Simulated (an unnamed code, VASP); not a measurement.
FeO: VASP beside the unnamed code

File INCAR:

```
SYSTEM = FeO
  PREC = Accurate
  ENCUT = 600
  EDIFF = 1E-6
  ISMEAR = -1
  SIGMA = 0.1
  LREAL = .FALSE.
  LASPH = .TRUE.
  NELM = 200
  ALGO = Normal
  ISIF = 2
  LWAVE = .FALSE.
  LCHARG = .TRUE.
  ISPIN = 2
  MAGMOM = 3.5 0
  LORBIT = 11
  LMAXMIX = 4
  GGA = PS
  LELF = .TRUE.
  LVHAR = .TRUE.
  NBANDS = 18
  GGA_COMPAT = .FALSE.
```

KPOINTS

```
regular mesh
0
G
  14 14 14
  0 0 0
```

POSCAR

```
FeO
1.0
    1.5188200000      0.8768900000      2.4439926000
   -1.5188200000      0.8768900000      2.4439926000
    0.0000000000     -1.7537800000      2.4439926000
Fe O
1 1
Direct
    0.0000000000      0.0000000000      0.0000000000
    0.5000000000      0.5000000000      0.5000000000
```

Input for the unnamed code:

```yaml
crystal:
  lattice:
    - [1.51882, 0.87689, 2.4439926]
    - [-1.51882, 0.87689, 2.4439926]
    - [0.0, -1.75378, 2.4439926]
  atoms:
    - { symbol: Fe, position: [0.0, 0.0, 0.0], spin: 3.5 }
    - { symbol: O, position: [0.5, 0.5, 0.5] }
basis:
  ecutwfc: 476.19925930478996
kpoints:
  mp_grid:
    grid: [14, 14, 14]
hamiltonian:
  xc: pbesol
  pseudopotentials:
    kind: paw
magnetization:
  spin_polarized: true
scf:
  convergence:
    dr2_threshold: 1.0e-10
  occupations:
    method: fermi_dirac
    width: 0.1
```

Alike in both runs: task single point; functional PBEsol; k mesh 14 × 14 × 14; occupations fermi-dirac, width 0.1 eV; collinear spin.

```csv
,VASP,unnamed code
version,VASP 6.6.1,unnamed code
potentials or method,"VASP PAW PBE potentials, release 64 (Fe, O), cutoff 600 eV","plane waves, PAW"
valence electrons in the cell,14,22
```

```tsv
	VASP	unnamed code	unnamed code less VASP
net moment per atom (μB)	2.00	2.00	+0.001
size of the moment on the site where the two differ most (μB)	3.60	3.42	-0.177
```

VASP's potentials were made for PBE, not for PBEsol. Site moments also hang on the region over which each program counts them. With one functional, cell and mesh, what is left measures potentials, basis and numerics. VASP's potentials hold 14 valence electrons a cell and the unnamed code's 22, so a difference there can come from the potentials and not from the codes.
